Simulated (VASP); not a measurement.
Here is a VASP 6.6.1 calculation.

The input INCAR:

```
PREC     = Accurate       # precision mode
ENCUT    = 600            # plane-wave cutoff, eV
EDIFF    = 1E-6           # SCF threshold, eV
ISMEAR   = 0              # smearing method
SIGMA    = 0.1            # smearing width, eV
LREAL    = F              # projectors in reciprocal space
LASPH    = T              # aspherical terms in the spheres
NELM     = 120            # most SCF steps
ALGO     = Normal         # electronic algorithm
ISIF     = 2              # what is computed and relaxed
LWAVE    = F              # write WAVECAR
LCHARG   = F              # write CHGCAR
GGA      = PE             # functional
NBANDS   = 18             # bands
GGA_COMPAT= F
```

File KPOINTS:

```
regular mesh
0
Gamma
  4 4 2
```

The input POSCAR:

```
BeTe3
1.0
    2.7551033369     -2.8330315356      0.0000000000
    2.7551033369      2.8330315356      0.0000000000
   -0.0165832931      0.0000000000      7.6940650127
Be Te
1 3
Direct
    0.0123126478      0.9876873522      0.0000000000
    0.5148468522      0.9718242096      0.1805649605
    0.0281757904      0.4851531478      0.8194350395
    0.5446647096      0.4553352904      0.5000000000
```

Potentials or basis: VASP PAW PBE potentials, release 64 (Be, Te).

Launch:

```sh
$ cat potpaw_PBE.64/Be/POTCAR potpaw_PBE.64/Te/POTCAR > POTCAR
$ mpirun -np 1 vasp_std > vasp.out
```

Task: Predict the largest force.

Result: 0.058 eV/Å.

Task: Predict the pressure.

Result: 0.0 GPa.

Task: Predict the band gap on the k mesh.

Result: Zero (bands 10 and 11 overlap by 1.39 eV).

Forces on the atoms (eV/Å):
```
Be   0.000 -0.012  0.000
Te  -0.004 -0.012 -0.056
Te   0.004 -0.012  0.056
Te   0.000  0.036  0.000
```

Caveat: the k points lie up to 0.41 Å⁻¹ apart, too coarse for converged energies and pressures of a metal; spin-orbit coupling is left out, which moves the levels of the heavy elements.

The PBE single point behind this (4 atoms in its input) needed 33 s of wall time on one MPI rank of Intel Xeon 8481C. The host was shared, so the time is rough.
